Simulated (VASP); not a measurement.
A run of VASP 6.6.1 is set up as follows.

File POSCAR:

```
IrO2
1.0
    4.4419789486      0.0000000000      0.0000000000
    0.0000000000      4.4419789486      0.0000000000
    0.0000000000      0.0000000000      3.1295454902
Ir O
2 4
Direct
    0.0000000000      0.0000000000      0.0000000000
    0.5000000000      0.5000000000      0.5000000000
    0.3085676832      0.3085676832      0.0000000000
    0.1914323168      0.8085676832      0.5000000000
    0.6914323168      0.6914323168      0.0000000000
    0.8085676832      0.1914323168      0.5000000000
```

File INCAR.step1:

```
SYSTEM = IrO2
  ALGO = Normal
  EDIFF = 1E-5
  EDIFFG = -0.005
  ENCUT = 660
  GGA = PE
  GGA_COMPAT = .False.
  IBRION = 2
  ISIF = 3
  ISMEAR = 0
  KPAR = 4
  LASPH = .True.
  LCHARG = .False.
  LREAL = .False.
  LWAVE = .True.
  NELM = 120
  NELMIN = 4
  NSW = 100
  PREC = Accurate
  SIGMA = 0.1
```

INCAR.step2

```
SYSTEM = IrO2
  ALGO = Normal
  EDIFF = 1E-7
  EDIFFG = -0.01
  ENCUT = 660
  GGA_COMPAT = .False.
  IBRION = 2
  ISIF = 4
  ISMEAR = 0
  ISTART = 1
  KPAR = 4
  LASPH = .True.
  LCHARG = .False.
  LMIXTAU = .True.
  LREAL = .False.
  LWAVE = .False.
  METAGGA = R2SCAN
  NELM = 120
  NELMIN = 4
  NSW = 50
  PREC = Accurate
  SIGMA = 0.1
```

The input KPOINTS:

```
k-points
0
Gamma
  8 8 12
  0 0 0
```

Potentials or basis: VASP PAW PBE potentials, release 64 (Ir, O).

Launch:

```bash
$ cat potpaw_PBE.64/Ir/POTCAR potpaw_PBE.64/O/POTCAR > POTCAR
$ cp INCAR.step1 INCAR
$ mpirun -np 4 vasp_std > vasp.out
$ cp INCAR.step2 INCAR
$ mpirun -np 4 vasp_std > vasp.out
```

(1) What does it give for the band gap on the k mesh?

Results:

(1) zero (bands 21 and 22 overlap by 1.46 eV).

Caveat: spin-orbit coupling is left out, which moves the levels of the heavy elements.

Timing: the r2SCAN cell relaxation behind this (6 atoms in its input) took 11 min of wall time on 4 MPI ranks of Intel Xeon Platinum 8488C (Sapphire Rapids). The host was shared with other jobs.
